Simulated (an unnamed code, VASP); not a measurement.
TiSi2: VASP beside the unnamed code

INCAR

```
  PREC = Accurate
  ENCUT = 520
  EDIFF = 1E-7
  ISMEAR = -1
  SIGMA = 0.08
  LREAL = False
  LASPH = True
  NELM = 80
  ALGO = Normal
  ISIF = 2
  LWAVE = False
  LCHARG = False
  GGA = PE
  NBANDS = 29
```

File KPOINTS:

```
regular mesh
0
Gamma
  8 8 8
```

Contents of POSCAR:

```
TiSi2
1.0
    0.0000000000      4.1180000000      4.2188850000
    2.3865000000      0.0000000000      4.2188850000
    2.3865000000      4.1180000000      0.0000000000
Ti Si
2 4
Direct
    0.7500000000      0.7500000000      0.7500000000
    0.5000000000      0.5000000000      0.5000000000
    0.0830000000      0.4170000000      0.0830000000
    0.4170000000      0.0830000000      0.4170000000
    0.1670000000      0.8330000000      0.1670000000
    0.8330000000      0.1670000000      0.8330000000
```

Input for the unnamed code:

```yaml
crystal:
  lattice:
    - [0.0, 4.118, 4.218885]
    - [2.3865, 0.0, 4.218885]
    - [2.3865, 4.118, 0.0]
  atoms:
    - { symbol: Ti, position: [0.75, 0.75, 0.75] }
    - { symbol: Ti, position: [0.5, 0.5, 0.5] }
    - { symbol: Si, position: [0.083, 0.417, 0.083] }
    - { symbol: Si, position: [0.417, 0.083, 0.417] }
    - { symbol: Si, position: [0.167, 0.833, 0.167] }
    - { symbol: Si, position: [0.833, 0.167, 0.833] }
kpoints:
  mp_grid: { grid: [8, 8, 8] }
  band_path:
    path:
      - [0.0, 0.0, 0.0]
      - [0.5, 0.0, 0.5]
      - [1.0, 0.5, 0.5]
      - [0.5, 0.5, 0.0]
      - [0.0, 0.0, 0.0]
      - [0.0, 0.4139592957, 0.4139592957]
      - [1.0, 0.5860407043, 0.5860407043]
      - [1.0, 0.5, 0.5]
      - [0.5, 0.0, 0.5]
    npoints: 5
scf:
  occupations: { method: fermi_dirac, width: 0.08 }
hamiltonian:
  xc: pbe
  pseudopotentials: { kind: all_electron, lapw: { basis_error: 0.0005 } }
output:
  forces: true
  stress: true
  eigenvalues: true
```

Change from the starting cell: zz strain of -1 %.

Alike in both runs: task single point; functional PBE; k mesh 8 × 8 × 8; occupations fermi-dirac, width 0.08 eV; no spin polarisation.

|  | VASP | unnamed code |
| --- | --- | --- |
| version | VASP 6.6.1 | unnamed code |
| potentials or method | VASP PAW PBE potentials, release 64 (Ti_sv, Si), cutoff 520 eV | all-electron LAPW, scalar-relativistic |

|  | VASP | unnamed code | unnamed code less VASP |
| --- | --- | --- | --- |
| pressure (GPa) | 4.1 | 4.2 | +0.05 |
| traceless stress, the component that is largest in VASP (GPa) | 2.43 | 2.42 | -0.006 |
| rms of the force components (eV/Å) | 0.090 | 0.090 | -0.0005 |

Atom by atom the forces differ by 0.000 eV/Å (rms over components). The unnamed code ran all-electron here, and VASP with PAW potentials.

Cost of the runs:

|  | VASP | unnamed code |
| --- | --- | --- |
| wall time | not given | 36 s |
| run on | 1 core | 2 threads |
| processor | Intel Xeon Platinum 8259CL (Skylake/Cascade Lake) | Intel Xeon Platinum 8488C (Sapphire Rapids) |
| launch command | `mpirun -np 1 vasp_std > vasp.out` | `dft run input.yaml --threads 2 --pin off --max-ram 6144MiB --backend cpu --events-out ev --progress --plain --runs-dir out` |

Each run was timed once on a host shared with other jobs, which can slow it. A time includes anything else that the run computed. The unnamed code was a development build.
